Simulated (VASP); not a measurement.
# InP (F-43m) in VASP: single point with PBE

Aim: the single point of InP with PBE.

All numbers are computed with VASP 6.6.1; they aren't measurements. Logs are shortened: lines on timing, memory, paths and dates and some standing lists are left out, and cuts for length are marked.

## (1) The cell of the first run

The structure is cubic, space group F-43m (No. 216). Conventional cell: a = 5.908 Å, b = 5.908 Å, c = 5.908 Å, α = 90.00°, β = 90.00°, γ = 90.00°. In (site symmetry -43m) has 4 P at 2.56 Å within 3.4 Å. Within 3.4 Å of P (site symmetry -43m) lie 4 In at 2.56 Å.

## (2) Single point, PBE

File INCAR:

```
ALGO = Normal ; EDIFF = 1E-6
ENCUT = 500 ; GGA = PE
GGA_COMPAT = False ; ISIF = 2
ISMEAR = -1 ; LASPH = True
LCHARG = False ; LREAL = False
LWAVE = False ; NBANDS = 46
NELM = 120 ; PREC = Accurate
SIGMA = 0.01
```

File KPOINTS:

```
k-points
0
Gamma
  3 3 3
```

File POSCAR:

```
InP
1.0
    5.9082634700      0.0000000000      0.0000000000
    0.0000000000      0.0000000000     -5.9082634700
    0.0000000000      5.9082634700      0.0000000000
In P
4 4
Direct
    0.0000000000      0.0000000000      0.0000000000
    0.0000000000      0.5000000000      0.5000000000
    0.5000000000      0.0000000000      0.5000000000
    0.5000000000      0.5000000000      0.0000000000
    0.2500000000      0.2500000000      0.2500000000
    0.2500000000      0.7500000000      0.7500000000
    0.7500000000      0.2500000000      0.7500000000
    0.7500000000      0.7500000000      0.2500000000
```

Potentials or basis: VASP PAW PBE potentials, release 64 (In_d, P).

Run with:

```console
cat potpaw_PBE.64/In_d/POTCAR potpaw_PBE.64/P/POTCAR > POTCAR
mpirun -np 1 vasp_std > vasp.out
```

OUTCAR:

```text
EDIFF = 1E-6
   ENCUT = 500
   GGA = PE
   ISIF = 2
   ISMEAR = -1
   LASPH = True
   LREAL = False
   NELM = 120
   PREC = Accurate

 ion  position               nearest neighbor table
   1  0.000  0.000  0.000-   5 2.56   6 2.56   7 2.56   8 2.56
   2  0.000  0.500  0.500-   5 2.56   6 2.56   7 2.56   8 2.56
   3  0.500  0.000  0.500-   5 2.56   6 2.56   7 2.56   8 2.56
   4  0.500  0.500  0.000-   5 2.56   6 2.56   7 2.56   8 2.56
   5  0.250  0.250  0.250-   1 2.56   2 2.56   3 2.56   4 2.56
   6  0.250  0.750  0.750-   1 2.56   2 2.56   3 2.56   4 2.56
   7  0.750  0.250  0.750-   1 2.56   2 2.56   3 2.56   4 2.56
   8  0.750  0.750  0.250-   1 2.56   2 2.56   3 2.56   4 2.56

  LATTYP: Found a simple cubic cell.
 ALAT       =     5.9082634700

  Lattice vectors:

 A1 = (   5.9082634700,   0.0000000000,   0.0000000000)
 A2 = (   0.0000000000,   0.0000000000,  -5.9082634700)
 A3 = (   0.0000000000,   5.9082634700,   0.0000000000)

Analysis of symmetry for initial positions (statically):
=====================================================================
 Subroutine PRICEL returns following result:

  LATTYP: Found a face centered cubic cell.
 ALAT       =     5.9082634700

  Lattice vectors:

 A1 = (   2.9541317350,   0.0000000000,   2.9541317350)
 A2 = (   2.9541317350,   2.9541317350,   0.0000000000)
 A3 = (   0.0000000000,   2.9541317350,   2.9541317350)

   4 primitive cells build up your supercell.

 Routine SETGRP: Setting up the symmetry group for a
 simple cubic supercell.

 Subroutine GETGRP returns: Found 24 space group operations
 (whereof 24 operations were pure point group operations)
 out of a pool of 48 trial point group operations.

The static configuration has the point symmetry T_d .

Analysis of symmetry for dynamics (positions and initial velocities):
=====================================================================
 Subroutine PRICEL returns following result:

  LATTYP: Found a face centered cubic cell.
 ALAT       =     5.9082634700

  Lattice vectors:

 A1 = (   2.9541317350,   0.0000000000,   2.9541317350)
 A2 = (   2.9541317350,   2.9541317350,   0.0000000000)
 A3 = (   0.0000000000,   2.9541317350,   2.9541317350)

   4 primitive cells build up your supercell.

 Routine SETGRP: Setting up the symmetry group for a
 simple cubic supercell.

 Subroutine GETGRP returns: Found 24 space group operations
 (whereof 24 operations were pure point group operations)
 out of a pool of 48 trial point group operations.

The dynamic configuration has the point symmetry T_d .

 Subroutine INISYM returns: Found 24 space group operations
 (whereof 24 operations are pure point group operations),
 and found     4 'primitive' translations

----------------------------------------------------------------------------------------

                                     Primitive cell

  volume of cell :      51.5608

  direct lattice vectors                    reciprocal lattice vectors
     2.954131735  0.000000000  2.954131735     0.169254470 -0.169254470  0.169254470
     2.954131735  2.954131735  0.000000000     0.169254470  0.169254470 -0.169254470
     0.000000000  2.954131735  2.954131735    -0.169254470  0.169254470  0.169254470

  length of vectors
     4.177773165  4.177773165  4.177773165     0.293157341  0.293157341  0.293157341

  position of ions in fractional coordinates (direct lattice)
     0.000000000  0.000000000  0.000000000
     0.750000000  0.750000000  0.750000000

  ion indices of the primitive-cell ions
   primitive index   ion index
                 1           1
                 2           5

----------------------------------------------------------------------------------------

 KPOINTS: k-points

Automatic generation of k-mesh.
 Grid dimensions read from file:
 generate k-points for:    3    3    3

 Generating k-lattice:

  Cartesian coordinates                     Fractional coordinates (reciprocal lattice)
     0.056418157  0.000000000  0.000000000     0.333333333  0.000000000  0.000000000
     0.000000000  0.000000000 -0.056418157     0.000000000  0.333333333  0.000000000
     0.000000000  0.056418157  0.000000000     0.000000000  0.000000000  0.333333333

  Length of vectors
     0.056418157  0.056418157  0.056418157

  Shift w.r.t. Gamma in fractional coordinates (k-lattice)
     0.000000000  0.000000000  0.000000000

 Subroutine IBZKPT returns following result:
 ===========================================

 Found      4 irreducible k-points:

 Following reciprocal coordinates:
            Coordinates               Weight
  0.000000  0.000000  0.000000      1.000000
  0.333333  0.000000  0.000000      6.000000
  0.333333  0.333333  0.000000     12.000000
  0.333333  0.333333  0.333333      8.000000
   k-points           NKPTS =      4   k-points in BZ     NKDIM =      4   number of bands    NBANDS=     46
   number of dos      NEDOS =    301   number of ions     NIONS =      8
   total plane-waves  NPLWV = 110592
   dimension x,y,z NGX =    48 NGY =   48 NGZ =   48
   dimension x,y,z NGXF=    96 NGYF=   96 NGZF=   96
   ions per type =               4   4
   NGX,Y,Z   is equivalent  to a cutoff of  13.51, 13.51, 13.51 a.u.
   NGXF,Y,Z  is equivalent  to a cutoff of  27.01, 27.01, 27.01 a.u.
 SYSTEM =  unknown system
   PREC   = accura    normal or accurate (medium, high low for compatibility)
   ISTART =      0    job   : 0-new  1-cont  2-samecut
   ICHARG =      2    charge: 1-file 2-atom 10-const
   ISPIN  =      1    spin polarized calculation?
   LNONCOLLINEAR =      F non collinear calculations
   LSORBIT =      F    spin-orbit coupling
   LASPH  =      T    aspherical Exc in radial PAW
   ENCUT  =  500.0 eV  36.75 Ry    6.06 a.u.  10.77 10.77 10.77*2*pi/ulx,y,z
   NELM   =    120;   NELMIN=  2; NELMDL= -5     # of ELM steps
   EDIFF  = 0.1E-05   stopping-criterion for ELM
   LREAL  =      F    real-space projection
   EDIFFG = 0.1E-04   stopping-criterion for IOM
   NSW    =      0    number of steps for IOM
   IBRION =     -1    ionic relax: 0-MD 1-quasi-New 2-CG
   NFREE  =      0    steps in history (QN), initial steepest desc. (CG)
   ISIF   =      2    stress and relaxation
   ISYM   =      2    0-nonsym 1-usesym 2-fastsym
   POTIM  = 0.5000    time-step for ionic-motion
   TEBEG  =    0.0;   TEEND  =   0.0 temperature during run
   PSTRESS=    0.0 pullay stress
   NELECT =      72.0000    total number of electrons
   NUPDOWN=      -1.0000    fix difference up-down
   EMIN   =  10.00;   EMAX   =-10.00  energy-range for DOS
   EFERMI =   0.00;   METHOD = LEGACY
   ISMEAR =    -1;   SIGMA  =   0.01  broadening in eV -4-tet -1-fermi 0-gaus
   EFERMI_NEDOS =   21; number of points for ismear=-14 and -15
   IALGO  =     38    algorithm
   IMIX   =      4    mixing-type and parameters
     AMIX     =   0.40;   BMIX     =  1.00
     AMIX_MAG =   1.60;   BMIX_MAG =  1.00
  volume/ion in A,a.u.               =      25.78       173.97
  Fermi-wavevector in a.u.,A,eV,Ry     =   1.152725  2.178335 18.079089  1.328776
  Thomas-Fermi vector in A             =   2.289374
   LORBIT       =      0    0 simple, 1 ext, 2 COOP (PROOUT), +10 PAW based schemes
   GGA     = PE    functional components
   LHFCALC =     F    Hartree Fock is set to
   AEXX    =    0.0000 exact exchange contribution
   IVDW    =     0    specifies the selected vdW correction
   LEPSILON=     F    determine dielectric tensor
   LRPA    =     F    only Hartree local field effects (RPA)
 non-spin polarized calculation
  energy-cutoff  :      500.00
  volume of cell :      206.24
 maximum number of plane-waves:      5257
 NGX is ok and might be reduce to    48

 number of electron      71.9999993 magnetization

 Free energy of the ion-electron system (eV)
  ---------------------------------------------------
  ext. energy  EPLUGINS =         0.00000000
  ---------------------------------------------------
  free energy    TOTEN  =       -33.54393611 eV

  energy without entropy =      -33.54393611  energy(sigma->0) =      -33.54393611

 E-fermi :   5.1750     XC(G=0):  -9.1729

 val. band max:        4.9366153583   @ k =   0.0000   0.0000   0.0000
 cond. band min:       5.5144905819   @ k =   0.0000   0.0000   0.0000
 fundamental gap:      0.5778752236
 Fermi energy:         5.1749839890

 k-point     1 :       0.0000    0.0000    0.0000
  band No.  band energies     occupation
      1      -9.3832      2.00000
      2      -9.3832      2.00000
      3      -9.3832      2.00000
      4      -9.2132      2.00000
      5      -9.2132      2.00000
      6      -9.2132      2.00000
[... 38 lines left out ...]
     45       9.0228      0.00000
     46       9.0228      0.00000

 k-point     2 :       0.3333    0.0000    0.0000
  band No.  band energies     occupation
      1      -9.3607      2.00000
      2      -9.3607      2.00000
      3      -9.3462      2.00000
      4      -9.2625      2.00000
      5      -9.1900      2.00000
      6      -9.1900      2.00000
[... 38 lines left out ...]
     45      10.1880      0.00000
     46      10.1880      0.00000

 k-point     3 :       0.3333    0.3333    0.0000
  band No.  band energies     occupation
      1      -9.3436      2.00000
      2      -9.3336      2.00000
      3      -9.3336      2.00000
      4      -9.2784      2.00000
      5      -9.1883      2.00000
      6      -9.1830      2.00000
[... 38 lines left out ...]
     45       9.9536      0.00000
     46      10.0025      0.00000

 k-point     4 :       0.3333    0.3333    0.3333
  band No.  band energies     occupation
      1      -9.3285      2.00000
      2      -9.3285      2.00000
      3      -9.3285      2.00000
      4      -9.2954      2.00000
      5      -9.1835      2.00000
      6      -9.1835      2.00000
[... 38 lines left out ...]
     45       9.7910      0.00000
     46      10.6263      0.00000

------------------------ aborting loop because EDIFF is reached ----------------------------------------

  FORCE on cell =-STRESS in cart. coord.  units (eV):
  Direction    XX          YY          ZZ          XY          YZ          ZX
  --------------------------------------------------------------------------------------
  -------------------------------------------------------------------------------------
  Total        2.0086033      2.0086033      2.0086033      0.0000000      0.0000000     -0.0000000
  in kB       15.6036139     15.6036139     15.6036139      0.0000000      0.0000000     -0.0000000
  external PRESSURE =      15.6036139 kB  Pullay stress =       0.0000000 kB

 VOLUME and BASIS-vectors are now :
 -----------------------------------------------------------------------------
  energy-cutoff  :      500.00
  volume of cell :      206.24
      direct lattice vectors                 reciprocal lattice vectors
     5.908263470  0.000000000  0.000000000     0.169254470  0.000000000  0.000000000
     0.000000000  0.000000000 -5.908263470     0.000000000  0.000000000 -0.169254470
     0.000000000  5.908263470  0.000000000     0.000000000  0.169254470  0.000000000

 POSITION                                       TOTAL-FORCE (eV/Angst)
 -----------------------------------------------------------------------------------
      0.00000      0.00000      0.00000        -0.000000     -0.000000     -0.000000
      0.00000      2.95413     -2.95413        -0.000000     -0.000000     -0.000000
      2.95413      2.95413      0.00000        -0.000000     -0.000000      0.000000
      2.95413      0.00000     -2.95413        -0.000000      0.000000     -0.000000
      1.47707      1.47707     -1.47707         0.000000      0.000000     -0.000000
      1.47707      4.43120     -4.43120         0.000000      0.000000     -0.000000
      4.43120      4.43120     -1.47707         0.000000      0.000000     -0.000000
      4.43120      1.47707     -4.43120         0.000000      0.000000      0.000000
 -----------------------------------------------------------------------------------
    total drift:                                0.000000     -0.000000     -0.000000

  FREE ENERGIE OF THE ION-ELECTRON SYSTEM (eV)
  ---------------------------------------------------
  free  energy   TOTEN  =       -33.5439361139 eV

  energy  without entropy=      -33.5439361139  energy(sigma->0) =      -33.54393611
```

Run time: 56 s. Hardware: 1 thread of Intel Xeon 8481C, shared host; peak memory 0.31 GiB.

What came out:

```yaml
Free_energy: -33.5439 eV
Pressure: 1.6 GPa
Band_gap_on_the_k_mesh: 0.58 eV
```

Caveat: semilocal functionals underestimate gaps, and a narrow one can read as zero; spin-orbit coupling is left out, which moves the levels of the heavy elements.
